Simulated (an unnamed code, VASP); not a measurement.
## Cu: VASP beside the unnamed code

```xyz
1
Lattice="3.9216 0.0000 0.0000 0.0000 3.9216 0.0000 0.0000 0.0000 8.5947" Properties=species:S:1:pos:R:3 pbc="T T T"
Cu    0.0000    0.0000    0.0000
```

Alike in both runs: task single point; functional PBE; k mesh 10 × 10 × 4; occupations gaussian, width 0.1 eV; collinear spin.

|  | VASP | unnamed code |
| --- | --- | --- |
| version | VASP 6.6.1 | unnamed code |
| potentials or method | VASP PAW PBE potentials, release 64 (Cu) | scalar-relativistic, plane waves, PAW |
| plane-wave cutoff (eV) | 520 | 420 |
| valence electrons in the cell | 11 | 19 |

|  | VASP | unnamed code | unnamed code less VASP |
| --- | --- | --- | --- |
| gap on the k mesh at the Fermi level (eV) | none | none | - |
| net moment per atom (μB) | 0.00 | 0.00 | -0.001 |

A gap of «none» marks a metal or a gap that the smearing closes. VASP's potentials hold 11 valence electrons a cell and the unnamed code's 19, so a difference there can come from the potentials and not from the codes. The unnamed code's warnings: seeded moment not kept.

Time and hardware:

- unnamed code: 24 s of wall time on 2 threads of an Arm Neoverse N1, started by `dft run input.yaml --threads 2 --pin off --max-ram 4096MiB --backend cpu --events-out ev --progress --plain --runs-dir out`.

Each run was timed once on a shared host, so it is rough. A time includes anything else that the run computed. The unnamed code was a development build.
